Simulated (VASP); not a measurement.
Wanted: the native input for a VASP 6.6.1 run.

```
Task                   : single point
Functional             : PBE
Potentials or basis    : VASP PAW PBE potentials, release 64 (Li_sv, Zr_sv, O)
Cutoff                 : 750 eV
k mesh                 : 6 × 6 × 1
Occupations            : gaussian, width 0.2 eV
Spin                   : no spin polarisation
Dipole correction      : no
Further INCAR settings : ALGO = Normal; EDIFF = 1e-06; NBANDS = 37
```

The structure of Li4Zr3O lies in POSCAR:

```
Li4Zr3O
1.0
    3.1200351701      0.0000000000      0.0000000000
   -1.5600175851      2.7020297180      0.0000000000
    0.0000000000      0.0000000000     17.4320023201
Li Zr O
4 3 1
Direct
    0.6666666667      0.3333333333      0.5390769572
    0.3333333333      0.6666666667      0.4609230428
    0.6666666667      0.3333333333      0.3022301174
    0.3333333333      0.6666666667      0.6977698826
    0.0000000000      0.0000000000      0.0000000000
    0.6666666667      0.3333333333      0.8454861409
    0.3333333333      0.6666666667      0.1545138591
    0.0000000000      0.0000000000      0.5000000000
```

The input as run:

INCAR

```
SYSTEM = Li4Zr3O
ALGO = Normal
EDIFF = 1E-6
ENCUT = 750
GGA = PE
GGA_COMPAT = .FALSE.
ISIF = 2
ISMEAR = 0
LASPH = .TRUE.
LCHARG = .TRUE.
LELF = .TRUE.
LREAL = .FALSE.
LVHAR = .TRUE.
LWAVE = .FALSE.
NBANDS = 37
NELM = 120
PREC = Accurate
SIGMA = 0.2
```

KPOINTS

```
k-points
0
G
  6 6 1
  0 0 0
```

Potentials or basis: VASP PAW PBE potentials, release 64 (Li_sv, Zr_sv, O).

Command:

```bash
$ cat potpaw_PBE.64/Li_sv/POTCAR potpaw_PBE.64/Zr_sv/POTCAR potpaw_PBE.64/O/POTCAR > POTCAR
$ mpirun -np 1 vasp_std > vasp.out
```

It gave:

```json
{
 "Pressure": "0.0 GPa",
 "Largest force": "0.045 eV/Å",
 "Band gap on the k mesh": "zero (bands 27 and 28 overlap by 0.59 eV)"
}
```

Caveat: the k points lie up to 0.39 Å⁻¹ apart, too coarse for converged energies and pressures of a metal.

It took 94 s on 1 thread of Intel(R) Xeon(R) Processor (Emerald Rapids), on a shared host, peak memory 0.37 GiB.
